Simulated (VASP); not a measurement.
# Al15N15F (a cell with a defect) in VASP: further runs

Al15N15F (a cell with a defect) is run at these levels: PBE, LDA; tasks: single point.

Program: VASP 6.6.1. These are calculated values, not measurements. Logs are shortened: lines on timing, memory, paths and dates and some standing lists are left out, and cuts for length are marked.

## Step 1: The cell of the first run

The cell holds a defect, 31 atoms: a = 6.260 Å, b = 6.260 Å, c = 10.035 Å, α = 90.00°, β = 90.00°, γ = 120.00°.

## Step 2: Single point, PBE, collinear spin

Input file INCAR:

```
PREC = Accurate
ENCUT = 520
EDIFF = 1E-6
ISMEAR = -1
SIGMA = 0.01
LREAL = Auto
LASPH = True
NELM = 200
ALGO = Normal
ISIF = 2
LWAVE = False
LCHARG = False
ISPIN = 2
MAGMOM = 0 0 0 0 0 0 0 0 0 0 0 0 0 0 0 0 0.01 0 0.06 0.35 0 0 0 0.33 0 0 0 0 0 0 0
LORBIT = 11
NUPDOWN = 1.0
GGA = PE
NBANDS = 88
GGA_COMPAT = False
```

Input file KPOINTS:

```
regular mesh
0
Gamma
  1 1 1
```

Input file POSCAR:

```
Al15N15F
1.0
    6.2595139128      0.0000000578      0.0000000000
   -3.1297570064      5.4208980350      0.0000000000
    0.0000000000      0.0000000000     10.0348065929
Al F N
15 1 15
Direct
    0.3349179930      0.1683633997      0.2354675146
    0.3311694886      0.1713122368      0.7503359764
    0.1654502568      0.3368751295      0.9976833840
    0.3382289106      0.6677714935      0.2543227116
    0.1581224821      0.8050761569      0.5050374606
    0.3340948033      0.6679120546      0.7488078614
    0.1667973907      0.8338294429      1.0002713419
    0.8344569200      0.1643095659      0.2542485878
    0.6982318454      0.3444467741      0.5052048669
    0.8345768019      0.1682806468      0.7489530032
    0.6685539794      0.3358295606      1.0003251480
    0.8342706950      0.6686321414      0.2495726087
    0.6674193607      0.8340822740      0.5044831275
    0.8326373000      0.6700162896      0.7521512446
    0.6668259211      0.8356261608      1.0001224119
    0.3425233139      0.1593376034      0.4315117573
    0.1688704451      0.3336702921      0.1909353486
    0.3328673621      0.1691607178      0.9425710604
    0.1666337842      0.3358946534      0.7041309399
    0.3530434281      0.6978343025      0.4374901532
    0.1690031892      0.8329854413      0.1914040155
    0.3330479990      0.6722013506      0.9408037370
    0.1683129379      0.8376447940      0.6895407153
    0.8020198378      0.1473270126      0.4370759227
    0.6703653919      0.3344539823      0.1912615714
    0.8300346296      0.1694199937      0.9409414972
    0.6651135588      0.3342582172      0.6896801798
    0.8343440531      0.6677338877      0.4403208978
    0.6704161300      0.8318891136      0.1883234159
    0.8332150831      0.6694011631      0.9407828698
    0.6685832976      0.8336248143      0.6937714039
```

Potentials or basis: VASP PAW PBE potentials, release 64 (Al, F, N).

Run with:

```
cat potpaw_PBE.64/Al/POTCAR potpaw_PBE.64/F/POTCAR potpaw_PBE.64/N/POTCAR > POTCAR
mpirun -np 1 vasp_gam > vasp.out
```

OUTCAR:

```text
PREC = Accurate
   ENCUT = 520
   EDIFF = 1E-6
   ISMEAR = -1
   LREAL = Auto
   LASPH = True
   NELM = 200
   ISIF = 2
   ISPIN = 2
   LORBIT = 11
   NUPDOWN = 1.0
   GGA = PE

 ion  position               nearest neighbor table
   1  0.335  0.168  0.235-  17 1.85  21 1.87  25 1.87  16 1.97  11 2.97   7 2.98   3 3.01   4 3.12
                             8 3.13  12 3.13  12 3.13   8 3.15   4 3.15   5 3.35   9 3.35
   2  0.331  0.171  0.750-  19 1.84  23 1.91  27 1.91  18 1.93   3 3.06  10 3.10   6 3.10   7 3.10
                            11 3.10  14 3.13  14 3.13   6 3.16  10 3.16   5 3.16   9 3.16
   3  0.165  0.337  0.998-  18 1.90  22 1.91  26 1.91  17 1.94   1 3.01   2 3.06  10 3.07   6 3.08
                             7 3.11  11 3.11  15 3.13  15 3.13   8 3.14   4 3.14  11 3.15   7 3.15
   4  0.338  0.668  0.254-  20 1.85  29 1.92  17 1.92  21 1.92   5 3.05  13 3.08  12 3.10   8 3.11
                            15 3.11   1 3.12   7 3.14   3 3.14   1 3.15   8 3.15  12 3.16
   5  0.158  0.805  0.505-  20 1.79  23 1.86  28 1.88  16 2.06   9 2.88   6 2.98  14 3.05   4 3.05
                            13 3.10  12 3.11   2 3.16  13 3.17   1 3.35
   6  0.334  0.668  0.749-  19 1.85  31 1.90  23 1.91  22 1.93   5 2.98  13 3.05   3 3.08   2 3.10
                            15 3.10   7 3.10  14 3.11  10 3.13  10 3.13  14 3.15   2 3.16
   7  0.167  0.834  0.000-  22 1.87  30 1.90  18 1.91  21 1.92   1 2.98  14 3.08  12 3.08   6 3.10
                             2 3.10   3 3.11  11 3.12  15 3.12  15 3.14   4 3.14  11 3.14   3 3.15
   8  0.834  0.164  0.254-  24 1.84  25 1.92  29 1.92  17 1.92   9 3.05  13 3.08  12 3.10   4 3.11
                            15 3.11   1 3.13  11 3.14   3 3.14   1 3.15   4 3.15  12 3.16
   9  0.698  0.344  0.505-  24 1.79  27 1.86  28 1.88  16 2.07   5 2.88  10 2.98  14 3.05   8 3.05
                            13 3.10  12 3.11   2 3.16  13 3.17   1 3.35
  10  0.835  0.168  0.749-  19 1.86  31 1.90  27 1.91  26 1.93   9 2.98  13 3.05   3 3.07   2 3.10
                            15 3.10  11 3.10  14 3.11   6 3.13   6 3.13  14 3.15   2 3.16
  11  0.669  0.336  0.000-  26 1.87  30 1.90  18 1.91  25 1.92   1 2.97  14 3.08  12 3.08  10 3.10
                             2 3.10   3 3.11   7 3.12  15 3.13  15 3.13   8 3.14   7 3.14   3 3.15
  12  0.834  0.669  0.250-  29 1.88  25 1.90  21 1.91  28 1.91   7 3.08  11 3.08  15 3.09   8 3.10
                             4 3.10   5 3.11   9 3.11  13 3.13   1 3.13   1 3.13   4 3.16   8 3.16
  13  0.667  0.834  0.504-  24 1.83  20 1.84  31 1.90  28 1.92   6 3.05  10 3.05  14 3.06   4 3.08
                             8 3.08   5 3.10   9 3.10  12 3.13   9 3.17   5 3.17
  14  0.833  0.670  0.752-  31 1.87  30 1.89  27 1.93  23 1.93   9 3.05   5 3.05  13 3.06  15 3.07
                             7 3.08  11 3.08  10 3.11   6 3.11   2 3.13   2 3.13   6 3.15  10 3.15
  15  0.667  0.836  0.000-  29 1.89  30 1.90  26 1.90  22 1.90  14 3.07  12 3.09  10 3.10   6 3.10
                             8 3.11   4 3.11   7 3.12  11 3.13   3 3.13   3 3.13  11 3.13   7 3.14
  16  0.343  0.159  0.432-   1 1.97   5 2.06   9 2.07
  17  0.169  0.334  0.191-   1 1.85   4 1.92   8 1.92   3 1.94
  18  0.333  0.169  0.943-   3 1.90   7 1.91  11 1.91   2 1.93
  19  0.167  0.336  0.704-   2 1.84   6 1.85  10 1.86
  20  0.353  0.698  0.437-   5 1.79  13 1.84   4 1.85
  21  0.169  0.833  0.191-   1 1.87  12 1.91   7 1.92   4 1.92
  22  0.333  0.672  0.941-   7 1.87  15 1.90   3 1.91   6 1.93
  23  0.168  0.838  0.690-   5 1.86   2 1.91   6 1.91  14 1.93
  24  0.802  0.147  0.437-   9 1.79  13 1.83   8 1.84
  25  0.670  0.334  0.191-   1 1.87  12 1.90  11 1.92   8 1.92
  26  0.830  0.169  0.941-  11 1.87  15 1.90   3 1.91  10 1.93
[... 325 lines left out ...]

 spin component 2

 k-point     1 :       0.0000    0.0000    0.0000
  band No.  band energies     occupation
      1     -19.3196      1.00000
      2      -9.3877      1.00000
      3      -8.6298      1.00000
      4      -8.5246      1.00000
      5      -7.6321      1.00000
      6      -7.6023      1.00000
[... 67 lines left out ...]
     74      11.4028      0.00000
     75      11.4067      0.00000
 [bands above 75 left out]

------------------------ aborting loop because EDIFF is reached ----------------------------------------

  FORCE on cell =-STRESS in cart. coord.  units (eV):
  Direction    XX          YY          ZZ          XY          YZ          ZX
  --------------------------------------------------------------------------------------
  -------------------------------------------------------------------------------------
  Total       12.4002285      9.7067474     -8.3434593     -2.3965922      0.2364494     -0.1521526
  in kB       58.3471184     45.6734118    -39.2586969    -11.2767479      1.1125714     -0.7159274
  external PRESSURE =      21.5872778 kB  Pullay stress =       0.0000000 kB

 VOLUME and BASIS-vectors are now :
 -----------------------------------------------------------------------------
  energy-cutoff  :      520.00
  volume of cell :      340.50
      direct lattice vectors                 reciprocal lattice vectors
     6.259513913  0.000000058  0.000000000     0.159756813  0.092235641  0.000000000
    -3.129757006  5.420898035  0.000000000    -0.000000002  0.184471279  0.000000000
     0.000000000  0.000000000 10.034806593     0.000000000  0.000000000  0.099653141

 POSITION                                       TOTAL-FORCE (eV/Angst)
 -----------------------------------------------------------------------------------
      1.56949      0.91268      2.36287         0.180189     -0.112367     -0.758898
      1.53679      0.92867      7.52948        -0.768635      0.457405     -0.317318
     -0.01870      1.82617     10.01156        -0.073023      0.048560     -1.162005
      0.02719      3.61992      2.55208         0.070451      0.039131     -1.180525
     -1.52992      4.36424      5.06795        -0.557601      0.215452      0.316953
      0.00087      3.62068      7.51414         0.129805     -1.056505     -0.152073
[... 23 lines left out ...]
      3.12046      3.62876      9.44057         0.270480     -0.153093      0.403480
      1.57596      4.51900      6.96186        -0.223690      0.137480      0.010486
 -----------------------------------------------------------------------------------
    total drift:                               -0.001738     -0.001804      0.017368

  FREE ENERGIE OF THE ION-ELECTRON SYSTEM (eV)
  ---------------------------------------------------
  free  energy   TOTEN  =      -215.6883868778 eV

  energy  without entropy=     -215.6818508378  energy(sigma->0) =     -215.68511886

 total charge

# of ion       s       p       d       tot
------------------------------------------
    1        0.338   0.425   0.000   0.763
    2        0.339   0.444   0.000   0.783
    3        0.334   0.433   0.000   0.767
    4        0.343   0.440   0.000   0.782
    5        0.365   0.429   0.000   0.794
    6        0.339   0.446   0.000   0.785
[... 23 lines left out ...]
   30        1.193   2.687   0.000   3.880
   31        1.194   2.696   0.000   3.891
--------------------------------------------------
tot         24.903  50.952   0.000  75.855

 magnetization (x)

# of ion       s       p       d       tot
------------------------------------------
    1       -0.000  -0.000   0.000  -0.000
    2       -0.000   0.000   0.000  -0.000
    3       -0.000  -0.000   0.000  -0.000
    4       -0.001  -0.001   0.000  -0.003
    5       -0.001   0.000   0.000  -0.001
    6       -0.000  -0.000   0.000  -0.000
[... 23 lines left out ...]
   30       -0.000   0.000   0.000   0.000
   31       -0.000  -0.001   0.000  -0.001
--------------------------------------------------
tot          0.013   0.666   0.000   0.678
```

stdout:

```text
POSCAR found type information on POSCAR AlF N
 POSCAR found :  3 types and      31 ions
 scaLAPACK will be used
 LDA part: xc-table for (Slater+PW92), standard interpolation
 POSCAR, INCAR and KPOINTS ok, starting setup
 FFT: planning ... GRIDC
 FFT: planning ... GRID_SOFT
 FFT: planning ... GRID
 WAVECAR not read
 entering main loop
```

Run time: 4.9 min. Hardware: 1 thread of Intel Xeon (Emerald Rapids), shared host; peak memory 0.56 GiB.

Results:

```
Free energy                                           : -215.6884 eV
Pressure                                              : 2.2 GPa
Largest force                                         : 1.525 eV/Å
Net moment                                            : 1.00 μB per cell
Site moments                                          : Al -0.00, +0.00, -0.01 (each value once); F +0.00; N +0.01, +0.00, +0.05, +0.32, +0.30, -0.00 (each value once) μB
Valence electrons inside the program's atomic spheres : Al 0.76, 0.78, 0.77, 0.79, 0.80, 0.81 (each value once); F 6.14; N 3.87, 3.82, 3.81, 3.88, 3.89 (each value once)
```

Forces on the atoms (eV/Å):
```
Al   0.180 -0.112 -0.759
Al  -0.769  0.457 -0.317
Al  -0.073  0.049 -1.162
Al   0.070  0.039 -1.181
Al  -0.558  0.215  0.317
Al   0.130 -1.057 -0.152
Al   0.111  0.225 -0.559
Al   0.009 -0.103 -1.147
Al  -0.452  0.333  0.307
Al   0.964  0.410 -0.172
Al  -0.143 -0.205 -0.576
Al   0.138 -0.067 -0.677
Al   0.560 -0.329  0.442
Al   0.081 -0.055 -0.356
Al  -0.342  0.184 -0.588
F    0.320 -0.190 -0.165
N   -0.082  0.038  0.676
N    0.375 -0.194  0.822
N   -0.075  0.065  1.522
N    0.052  0.460 -0.126
N   -0.249  0.213  0.631
N    0.149  0.104  0.670
N   -0.024  0.073 -0.050
N   -0.412 -0.217 -0.181
N   -0.335  0.086  0.614
N    0.006 -0.183  0.652
N   -0.078 -0.017 -0.046
N    0.477 -0.248  0.491
N   -0.077  0.042  0.657
N    0.270 -0.153  0.403
N   -0.224  0.137  0.010
```

Caveat: the k points lie up to 1.16 Å⁻¹ apart, too coarse for converged energies, forces and pressures; the total moment is fixed, so each spin has its own Fermi level and the state may be an excited one.

(Continued in part 2 of 2.)
